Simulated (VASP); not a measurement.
# AlFe3B (Pm-3m) in VASP: a series of runs

Aim: see how the results for AlFe3B move with the level of theory and the settings. Levels: PBE, r2SCAN. Tasks: single point, relaxation of cell and atoms.

All numbers are computed with VASP 6.6.1; they aren't measurements. Logs are shortened: lines on timing, memory, paths and dates and some standing lists are left out, and cuts for length are marked.

**1. The cell of the first run**

It takes space group Pm-3m (No. 221, cubic). Conventional cell: a = 3.822 Å, b = 3.822 Å, c = 3.822 Å, α = 90.00°, β = 90.00°, γ = 90.00°. Al (site symmetry m-3m) has 12 Fe at 2.70 Å and 8 B at 3.31 Å within 3.6 Å. Fe (site symmetry 4/mmm) has 2 B at 1.91 Å within 2.5 Å. Within 2.5 Å of B (site symmetry m-3m) lie 6 Fe at 1.91 Å.

**2. Single point, PBE, collinear spin, ferromagnetic start**

Contents of INCAR:

```
SYSTEM = AlFe3B
PREC     = Accurate       ! precision mode
ENCUT    = 520            ! plane-wave cutoff, eV
EDIFF    = 1E-6           ! SCF threshold, eV
ISMEAR   = 0              ! smearing method
SIGMA    = 0.1            ! smearing width, eV
LREAL    = .False.        ! projectors in reciprocal space
LASPH    = .True.         ! aspherical terms in the spheres
NELM     = 150            ! most SCF steps
ALGO     = Normal         ! electronic algorithm
ISIF     = 2              ! what is computed and relaxed
LWAVE    = .False.        ! write WAVECAR
LCHARG   = .True.         ! write CHGCAR
ISPIN    = 2              ! spin polarisation
MAGMOM   = 0 4 4 4 0      ! initial moments
LORBIT   = 11             ! projections on sites
LMAXMIX  = 4              ! l up to which the mixer works
GGA      = PE             ! functional
LELF     = .True.         ! ELF
LVHAR    = .True.       
NBANDS   = 27             ! bands
```

Contents of KPOINTS:

```
regular mesh
0
Gamma
  6 6 6
  0 0 0
```

Contents of POSCAR:

```
AlFe3B
1.0
    3.8223220000      0.0000000000      0.0000000000
    0.0000000000      3.8223220000      0.0000000000
    0.0000000000      0.0000000000      3.8223220000
Al Fe B
1 3 1
Direct
    0.5000000000      0.5000000000      0.5000000000
    0.5000000000      0.0000000000      0.0000000000
    0.0000000000      0.5000000000      0.0000000000
    0.0000000000      0.0000000000      0.5000000000
    0.0000000000      0.0000000000      0.0000000000
```

Potentials or basis: VASP PAW PBE potentials, release 64 (Al, Fe, B).

Command:

```console
cat potpaw_PBE.64/Al/POTCAR potpaw_PBE.64/Fe/POTCAR potpaw_PBE.64/B/POTCAR > POTCAR
mpirun -np 1 vasp_std > vasp.out
```

OUTCAR:

```text
SYSTEM = AlFe3B
   PREC = Accurate
   ENCUT = 520
   EDIFF = 1E-6
   ISMEAR = 0
   LREAL = .False.
   LASPH = .True.
   NELM = 150
   ISIF = 2
   ISPIN = 2
   LORBIT = 11
   GGA = PE

 ion  position               nearest neighbor table
   1  0.500  0.500  0.500-   2 2.70   3 2.70   4 2.70   2 2.70   3 2.70   2 2.70   4 2.70   2 2.70
                             3 2.70   4 2.70   3 2.70   4 2.70
   2  0.500  0.000  0.000-   5 1.91   5 1.91   4 2.70   1 2.70   1 2.70   4 2.70   1 2.70   3 2.70
                             1 2.70   3 2.70   4 2.70   3 2.70   4 2.70   3 2.70
   3  0.000  0.500  0.000-   5 1.91   5 1.91   4 2.70   1 2.70   1 2.70   4 2.70   2 2.70   4 2.70
                             2 2.70   4 2.70   1 2.70   2 2.70   1 2.70   2 2.70
   4  0.000  0.000  0.500-   5 1.91   5 1.91   3 2.70   1 2.70   2 2.70   3 2.70   2 2.70   1 2.70
                             3 2.70   3 2.70   1 2.70   2 2.70   2 2.70   1 2.70
   5  0.000  0.000  0.000-   2 1.91   3 1.91   4 1.91   4 1.91   3 1.91   2 1.91

  LATTYP: Found a simple cubic cell.
 ALAT       =     3.8223220000

  Lattice vectors:

 A1 = (   3.8223220000,   0.0000000000,   0.0000000000)
 A2 = (   0.0000000000,   3.8223220000,   0.0000000000)
 A3 = (   0.0000000000,   0.0000000000,   3.8223220000)

Analysis of symmetry for initial positions (statically):
=====================================================================
 Subroutine PRICEL returns:
 Original cell was already a primitive cell.

 Routine SETGRP: Setting up the symmetry group for a
 simple cubic supercell.

 Subroutine GETGRP returns: Found 48 space group operations
 (whereof 48 operations were pure point group operations)
 out of a pool of 48 trial point group operations.

The static configuration has the point symmetry O_h .

Analysis of symmetry for dynamics (positions and initial velocities):
=====================================================================
 Subroutine PRICEL returns:
 Original cell was already a primitive cell.

 Routine SETGRP: Setting up the symmetry group for a
 simple cubic supercell.

 Subroutine GETGRP returns: Found 48 space group operations
 (whereof 48 operations were pure point group operations)
 out of a pool of 48 trial point group operations.

The dynamic configuration has the point symmetry O_h .

Analysis of structural, dynamic, and magnetic symmetry:
=====================================================================
 Subroutine PRICEL returns:
 Original cell was already a primitive cell.

 Routine SETGRP: Setting up the symmetry group for a
 simple cubic supercell.

 Subroutine GETGRP returns: Found 48 space group operations
 (whereof 48 operations were pure point group operations)
 out of a pool of 48 trial point group operations.

The overall configuration has the point symmetry O_h .

 Subroutine INISYM returns: Found 48 space group operations
 (whereof 48 operations are pure point group operations),
 and found     1 'primitive' translations

----------------------------------------------------------------------------------------

                                     Primitive cell

  volume of cell :      55.8447

  direct lattice vectors                    reciprocal lattice vectors
     3.822322000  0.000000000  0.000000000     0.261621077  0.000000000  0.000000000
     0.000000000  3.822322000  0.000000000     0.000000000  0.261621077  0.000000000
     0.000000000  0.000000000  3.822322000     0.000000000  0.000000000  0.261621077

  length of vectors
     3.822322000  3.822322000  3.822322000     0.261621077  0.261621077  0.261621077

  position of ions in fractional coordinates (direct lattice)
     0.500000000  0.500000000  0.500000000
     0.500000000  0.000000000  0.000000000
     0.000000000  0.500000000  0.000000000
     0.000000000  0.000000000  0.500000000
     0.000000000  0.000000000  0.000000000

  ion indices of the primitive-cell ions
   primitive index   ion index
                 1           1
                 2           2
                 3           3
                 4           4
                 5           5

----------------------------------------------------------------------------------------

 KPOINTS: regular mesh

Automatic generation of k-mesh.
 Grid dimensions read from file:
 generate k-points for:    6    6    6

 Generating k-lattice:

  Cartesian coordinates                     Fractional coordinates (reciprocal lattice)
     0.043603513  0.000000000  0.000000000     0.166666667  0.000000000  0.000000000
     0.000000000  0.043603513  0.000000000     0.000000000  0.166666667  0.000000000
     0.000000000  0.000000000  0.043603513     0.000000000  0.000000000  0.166666667

  Length of vectors
     0.043603513  0.043603513  0.043603513

  Shift w.r.t. Gamma in fractional coordinates (k-lattice)
     0.000000000  0.000000000  0.000000000

 Subroutine IBZKPT returns following result:
 ===========================================

 Found     20 irreducible k-points:

 Following reciprocal coordinates:
            Coordinates               Weight
  0.000000  0.000000  0.000000      1.000000
  0.166667  0.000000  0.000000      6.000000
  0.333333  0.000000  0.000000      6.000000
  0.500000  0.000000  0.000000      3.000000
  0.166667  0.166667  0.000000     12.000000
  0.333333  0.166667  0.000000     24.000000
[... 12 lines left out ...]
  0.500000  0.500000  0.333333      6.000000
  0.500000  0.500000  0.500000      1.000000
   k-points           NKPTS =     20   k-points in BZ     NKDIM =     20   number of bands    NBANDS=     27
   number of dos      NEDOS =    301   number of ions     NIONS =      5
   total plane-waves  NPLWV =  21952
   dimension x,y,z NGX =    28 NGY =   28 NGZ =   28
   dimension x,y,z NGXF=    56 NGYF=   56 NGZF=   56
   ions per type =               1   3   1
   NGX,Y,Z   is equivalent  to a cutoff of  12.18, 12.18, 12.18 a.u.
   NGXF,Y,Z  is equivalent  to a cutoff of  24.36, 24.36, 24.36 a.u.
 SYSTEM =  AlFe3B
   PREC   = accura    normal or accurate (medium, high low for compatibility)
   ISTART =      0    job   : 0-new  1-cont  2-samecut
   ICHARG =      2    charge: 1-file 2-atom 10-const
   ISPIN  =      2    spin polarized calculation?
   LNONCOLLINEAR =      F non collinear calculations
   LSORBIT =      F    spin-orbit coupling
   LASPH  =      T    aspherical Exc in radial PAW
   ENCUT  =  520.0 eV  38.22 Ry    6.18 a.u.   7.11  7.11  7.11*2*pi/ulx,y,z
   NELM   =    150;   NELMIN=  2; NELMDL= -5     # of ELM steps
   EDIFF  = 0.1E-05   stopping-criterion for ELM
   LREAL  =      F    real-space projection
   EDIFFG = 0.1E-04   stopping-criterion for IOM
   NSW    =      0    number of steps for IOM
   IBRION =     -1    ionic relax: 0-MD 1-quasi-New 2-CG
   NFREE  =      0    steps in history (QN), initial steepest desc. (CG)
   ISIF   =      2    stress and relaxation
   ISYM   =      2    0-nonsym 1-usesym 2-fastsym
   POTIM  = 0.5000    time-step for ionic-motion
   TEBEG  =    0.0;   TEEND  =   0.0 temperature during run
   PSTRESS=    0.0 pullay stress
   NELECT =      30.0000    total number of electrons
   NUPDOWN=      -1.0000    fix difference up-down
   EMIN   =  10.00;   EMAX   =-10.00  energy-range for DOS
   EFERMI =   0.00;   METHOD = LEGACY
   ISMEAR =     0;   SIGMA  =   0.10  broadening in eV -4-tet -1-fermi 0-gaus
   EFERMI_NEDOS =   21; number of points for ismear=-14 and -15
   IALGO  =     38    algorithm
   IMIX   =      4    mixing-type and parameters
     AMIX     =   0.40;   BMIX     =  1.00
     AMIX_MAG =   1.60;   BMIX_MAG =  1.00
  volume/ion in A,a.u.               =      11.17        75.37
  Fermi-wavevector in a.u.,A,eV,Ry     =   1.330826  2.514897 24.097253  1.771098
  Thomas-Fermi vector in A             =   2.459884
   LORBIT       =     11    0 simple, 1 ext, 2 COOP (PROOUT), +10 PAW based schemes
   GGA     = PE    functional components
   LHFCALC =     F    Hartree Fock is set to
   AEXX    =    0.0000 exact exchange contribution
   IVDW    =     0    specifies the selected vdW correction
   LEPSILON=     F    determine dielectric tensor
   LRPA    =     F    only Hartree local field effects (RPA)
 spin polarized calculation
 Gauss-broadening in eV      SIGMA  =   0.10
  energy-cutoff  :      520.00
  volume of cell :       55.84
 maximum number of plane-waves:      1518
   NGX = 15   NGY = 15   NGZ = 15

 number of electron      30.0000000 magnetization      12.0000000

 number of electron      29.9999947 magnetization       4.1135654

 Free energy of the ion-electron system (eV)
  ---------------------------------------------------
  ext. energy  EPLUGINS =         0.00000000
  ---------------------------------------------------
  free energy    TOTEN  =       -35.91625323 eV

  energy without entropy =      -35.89529317  energy(sigma->0) =      -35.90577320

 E-fermi :   6.5743     XC(G=0): -12.2498

 val. band max:        6.5737575999   @ k =   0.5000   0.5000   0.0000
 cond. band min:       6.5873808551   @ k =   0.1667   0.1667   0.0000
 fundamental gap:      0.0136232552
 Fermi energy:         6.5743109036

 spin component 1

 k-point     1 :       0.0000    0.0000    0.0000
  band No.  band energies     occupation
      1      -4.1719      1.00000
      2      -0.0938      1.00000
      3       3.0767      1.00000
      4       3.0767      1.00000
      5       3.0767      1.00000
      6       3.2754      1.00000
[... 19 lines left out ...]
     26      18.6130      0.00000
     27      18.6130      0.00000

 k-point     2 :       0.1667    0.0000    0.0000
  band No.  band energies     occupation
      1      -3.9132      1.00000
      2      -0.0030      1.00000
      3       2.8826      1.00000
      4       3.0826      1.00000
      5       3.0826      1.00000
      6       3.1456      1.00000
[... 529 lines left out ...]
     26      17.9485      0.00000
     27      19.4258      0.00000

 k-point    20 :       0.5000    0.5000    0.5000
  band No.  band energies     occupation
      1       0.4953      1.00000
      2       0.5798      1.00000
      3       0.5798      1.00000
      4       0.5798      1.00000
      5       1.0322      1.00000
      6       4.5199      1.00000
[... 19 lines left out ...]
     26      18.8717      0.00000
     27      22.3613      0.00000
 Fermi energy:         6.5743109036

 spin component 2

 k-point     1 :       0.0000    0.0000    0.0000
  band No.  band energies     occupation
      1      -4.2020      1.00000
      2       0.1075      1.00000
      3       4.1412      1.00000
      4       4.1412      1.00000
      5       4.2687      1.00000
      6       4.2687      1.00000
[... 19 lines left out ...]
     26      18.8919      0.00000
     27      18.8919      0.00000

 k-point     2 :       0.1667    0.0000    0.0000
  band No.  band energies     occupation
      1      -3.9426      1.00000
      2       0.1626      1.00000
      3       3.2674      1.00000
      4       4.1438      1.00000
      5       4.1439      1.00000
      6       4.3421      1.00000
[... 532 lines left out ...]
 k-point    20 :       0.5000    0.5000    0.5000
  band No.  band energies     occupation
      1       0.3197      1.00000
      2       0.9937      1.00000
      3       0.9937      1.00000
      4       0.9938      1.00000
      5       1.5385      1.00000
      6       4.5646      1.00000
[... 19 lines left out ...]
     26      18.9905      0.00000
     27      22.3339      0.00000

------------------------ aborting loop because EDIFF is reached ----------------------------------------

  FORCE on cell =-STRESS in cart. coord.  units (eV):
  Direction    XX          YY          ZZ          XY          YZ          ZX
  --------------------------------------------------------------------------------------
  -------------------------------------------------------------------------------------
  Total       -0.2834179     -0.2834179     -0.2834179     -0.0000000      0.0000000      0.0000000
  in kB       -8.1312250     -8.1312250     -8.1312250     -0.0000000      0.0000000      0.0000000
  external PRESSURE =      -8.1312250 kB  Pullay stress =       0.0000000 kB

 VOLUME and BASIS-vectors are now :
 -----------------------------------------------------------------------------
  energy-cutoff  :      520.00
  volume of cell :       55.84
      direct lattice vectors                 reciprocal lattice vectors
     3.822322000  0.000000000  0.000000000     0.261621077  0.000000000  0.000000000
     0.000000000  3.822322000  0.000000000     0.000000000  0.261621077  0.000000000
     0.000000000  0.000000000  3.822322000     0.000000000  0.000000000  0.261621077

 POSITION                                       TOTAL-FORCE (eV/Angst)
 -----------------------------------------------------------------------------------
      1.91116      1.91116      1.91116         0.000000      0.000000      0.000000
      1.91116      0.00000      0.00000         0.000000      0.000000      0.000000
      0.00000      1.91116      0.00000         0.000000      0.000000      0.000000
      0.00000      0.00000      1.91116         0.000000      0.000000      0.000000
      0.00000      0.00000      0.00000         0.000000      0.000000      0.000000
 -----------------------------------------------------------------------------------
    total drift:                               -0.000000      0.000000     -0.000000

  FREE ENERGIE OF THE ION-ELECTRON SYSTEM (eV)
  ---------------------------------------------------
  free  energy   TOTEN  =       -35.9162532299 eV

  energy  without entropy=      -35.8952931718  energy(sigma->0) =      -35.90577320

 total charge

# of ion       s       p       d       tot
------------------------------------------
    1        0.388   0.351   0.000   0.739
    2        0.445   0.604   6.403   7.452
    3        0.445   0.604   6.403   7.452
    4        0.445   0.604   6.403   7.452
    5        0.812   1.313   0.000   2.125
--------------------------------------------------
tot          2.537   3.475  19.209  25.221

 magnetization (x)

# of ion       s       p       d       tot
------------------------------------------
    1       -0.018  -0.048   0.000  -0.067
    2       -0.005  -0.024   1.509   1.480
    3       -0.005  -0.024   1.509   1.480
    4       -0.005  -0.024   1.509   1.480
    5       -0.020  -0.112   0.000  -0.132
--------------------------------------------------
tot         -0.053  -0.231   4.526   4.241
```

Wall time 34 s (1 thread of Intel Xeon 6975P-C (Granite Rapids), shared host); peak memory 0.19 GiB.

Results:

| Property | Result |
| --- | --- |
| Free energy | -35.9163 eV |
| Pressure | -0.8 GPa |
| Net moment | 4.11 μB per cell |
| Site moments | Al -0.07; Fe +1.48; B -0.13 μB |
| Valence electrons inside the program's atomic spheres | Al 0.74; Fe 7.45; B 2.12 |

Levels at points of the mesh, in eV from the Fermi level:
Spin up:
```csv
k point,band 14,band 15,band 16,band 17,band 18,band 19,band 20,band 21
"(0.00, 0.00, 0.00)",-1.00,-1.00,-0.27,-0.19,-0.19,-0.19,4.53,4.81
"(0.50, 0.00, 0.00)",-1.43,-1.08,-0.86,-0.19,1.93,1.93,4.03,4.51
"(0.50, 0.50, 0.00)",-1.25,-1.23,-1.10,-0.84,0.37,0.37,3.79,6.68
"(0.50, 0.50, 0.50)",-1.93,-1.33,-1.33,-0.33,-0.33,-0.33,2.17,2.45
```
Spin down:
| k point | band 11 | band 12 | band 13 | band 14 | band 15 | band 16 |
| --- | --- | --- | --- | --- | --- | --- |
| (0.00, 0.00, 0.00) | 0.15 | 0.15 | 0.24 | 0.24 | 0.24 | 1.22 |
| (0.50, 0.00, 0.00) | -0.48 | -0.16 | 0.09 | 0.23 | 0.23 | 0.49 |
| (0.50, 0.50, 0.00) | -0.67 | -0.67 | -0.34 | 0.00 | 0.40 | 0.77 |
| (0.50, 0.50, 0.50) | -0.94 | -0.72 | -0.72 | -0.72 | 0.66 | 0.66 |

(Continued in part 2 of 3.)
